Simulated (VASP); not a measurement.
# HfB2N4: single point with PBE

The system is HfB2N4.

```
CELL_PARAMETERS angstrom
3.52535 0.00000 0.00000
0.00000 1.35444 6.50562
0.00000 -1.35444 6.50562
ATOMIC_POSITIONS crystal
Hf 0.50000 0.66580 0.66580
B 0.50000 0.88539 0.88539
B 0.00000 0.07764 0.07764
N 0.50000 0.45893 0.45893
N 0.00000 0.52985 0.52985
N 0.50000 0.29307 0.29307
N 0.00000 0.80772 0.80772
```

The cell was generated, and may not be a known phase.

| Item | Value |
| --- | --- |
| Program | VASP 6.6.1 |
| Task | single point |
| Functional | PBE |
| Potentials or basis | VASP PAW PBE potentials, release 64 (Hf_pv, B, N) |
| Cutoff | 600 eV |
| k mesh | 5 × 5 × 5 |
| Occupations | gaussian, width 0.2 eV |
| Spin | no spin polarisation |
| Dipole correction | no |
| Further INCAR settings | ALGO = Normal; EDIFF = 1e-06; NBANDS = 27 |

```json
{
  "Pressure": "-1.2 GPa",
  "Largest force": "0.119 eV/Å",
  "Band gap on the k mesh": "zero (bands 18 and 19 overlap by 1.59 eV)"
}
```

Forces on the atoms (eV/Å):
```
Hf   0.000  0.000  0.119
B    0.000  0.000  0.006
B    0.000  0.000 -0.037
N    0.000  0.000 -0.001
N    0.000  0.000  0.101
N    0.000  0.000 -0.108
N    0.000  0.000 -0.081
```

Stress tensor (GPa, compression positive):
```
-0.52  0.00  0.00
 0.00 -1.58  0.00
 0.00  0.00 -1.49
```

Levels at points of the mesh, in eV from the Fermi level:
```csv
k point,band 16,band 17,band 18,band 19,band 20,band 21
"(0.00, 0.00, 0.00)",-1.87,-0.91,-0.40,1.41,1.47,2.00
```

Wall time 2.1 min on 1 thread of Intel Xeon 8481C, with other jobs on the host, peak memory 0.3 GiB.

Caveat: the k points lie up to 0.47 Å⁻¹ apart, too coarse for converged energies and pressures of a metal; spin-orbit coupling is left out, which moves the levels of the heavy elements.
